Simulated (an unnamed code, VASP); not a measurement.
**Cs in VASP and in the unnamed code**

```
Cs
1.0
     5.02555    0.00000    0.00000
     0.00000    5.02555    0.00000
     0.00000    0.00000    5.02555
Cs
1
Direct
  0.00000 0.00000 0.00000
```

Alike in both runs: functional r2SCAN; k mesh 7 × 7 × 7; occupations fermi-dirac, width 0.1 eV; no spin polarisation.

The unnamed code relaxed the structure, and its values are those at the end. VASP's run is a single point on that final structure, the one shown.

|  | VASP | unnamed code |
| --- | --- | --- |
| version | VASP 6.6.1 | unnamed code |
| potentials or method | VASP PAW PBE potentials, release 64 (Cs_sv) | plane waves (500 eV) with PAW, scalar-relativistic |
| plane-wave cutoff (eV) | 520 | 500 |
| valence electrons in the cell | 9 | 9 |

```tsv
	VASP	unnamed code	unnamed code less VASP
pressure (GPa)	0.0	0.0	0.00
```

VASP's potentials were made for PBE, not for r2SCAN.

Spin-orbit coupling is off throughout.

How long it took:

- unnamed code: 24 s of wall time on 1 thread of an Intel Xeon Platinum 8259CL (Skylake/Cascade Lake), started by `dft run input.yaml --threads 1 --pin off --max-ram 3584MiB --backend cpu --events-out ev --progress --plain --runs-dir out`.

Each time is that of a single run on a host shared with other jobs, which can slow it. The unnamed code's time covers its whole relaxation, of 4 steps. The unnamed code was a development build. These times show the scale of the cost.
